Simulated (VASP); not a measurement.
Set up this calculation in VASP 6.6.1, as the native input.

* Task: relaxation of cell and atoms
* Functional: PBE
* Potentials or basis: VASP PAW PBE potentials, release 64 (Si, N)
* Cutoff: 600 eV
* k mesh: 7 × 7 × 4
* Occupations: gaussian, width 0.2 eV
* Spin: no spin polarisation
* Dipole correction: no
* Further INCAR settings: ALGO = Normal; EDIFF = 1e-07; IBRION = 2; EDIFFG = -0.08; NSW = 36; ISIF = 3

The structure of Si2N lies in POSCAR:

```
Si2N
1.0
    3.0327045900      0.0000000000      0.0000000000
   -1.5163523000      2.6263992200      0.0000000000
    0.0000000000      0.0000000000      4.9506891100
Si N
2 1
Direct
    0.3333333300      0.6666666700      0.7300537800
    0.6666666700      0.3333333300      0.2699462200
    0.0000000000      0.0000000000      0.0000000000
```

The cell was generated, and may not be a known phase.

One way to write it, as run:

INCAR

```
SYSTEM = Si2N
PREC     = Accurate       ! precision mode
ENCUT    = 600            ! plane-wave cutoff, eV
EDIFF    = 1E-7           ! SCF threshold, eV
ISMEAR   = 0              ! smearing method
SIGMA    = 0.2            ! smearing width, eV
LREAL    = .FALSE.        ! projectors in reciprocal space
LASPH    = .TRUE.         ! aspherical terms in the spheres
NELM     = 120            ! most SCF steps
ALGO     = Normal         ! electronic algorithm
ISIF     = 3              ! what is computed and relaxed
LWAVE    = .FALSE.        ! write WAVECAR
LCHARG   = .FALSE.        ! write CHGCAR
GGA      = PE             ! functional
IBRION   = 2              ! ionic algorithm
NSW      = 36             ! ionic steps
EDIFFG   = -0.08          ! ionic threshold
GGA_COMPAT= .FALSE.      
NELMIN   = 4
```

KPOINTS

```
regular mesh
0
G
  7 7 4
  0 0 0
```

Potentials or basis: VASP PAW PBE potentials, release 64 (Si, N).

Command:

```bash
$ cat potpaw_PBE.64/Si/POTCAR potpaw_PBE.64/N/POTCAR > POTCAR
$ mpirun -np 1 vasp_std > vasp.out
```

It gave:

```json
{
  "Relaxed volume": "11.22 Å³/atom",
  "Relaxed cell": "a = 2.767 Å, b = 2.767 Å, c = 5.078 Å, α = 90.00°, β = 90.00°, γ = 120.00°",
  "Space group after relaxing (to 0.1 Å)": "P-3m1 (No. 164)",
  "Energy gained by relaxing": "142.8 meV/atom",
  "Ionic steps": "8",
  "Pressure after relaxing": "-0.6 GPa",
  "Largest force after relaxing": "0.071 eV/Å",
  "Band gap on the k mesh": "zero (an odd number of electrons rules out a gap without spin polarisation)"
}
```

Caveat: an odd number of electrons without spin polarisation forces a metal; a magnetic or distorted state may lie lower; the relaxation stopped at a loose force limit of 0.08 eV/Å, so its end isn't a converged minimum.

Run time: 54 s on 1 thread of Intel Xeon 8481C, with other jobs on the host, peak memory 0.16 GiB.
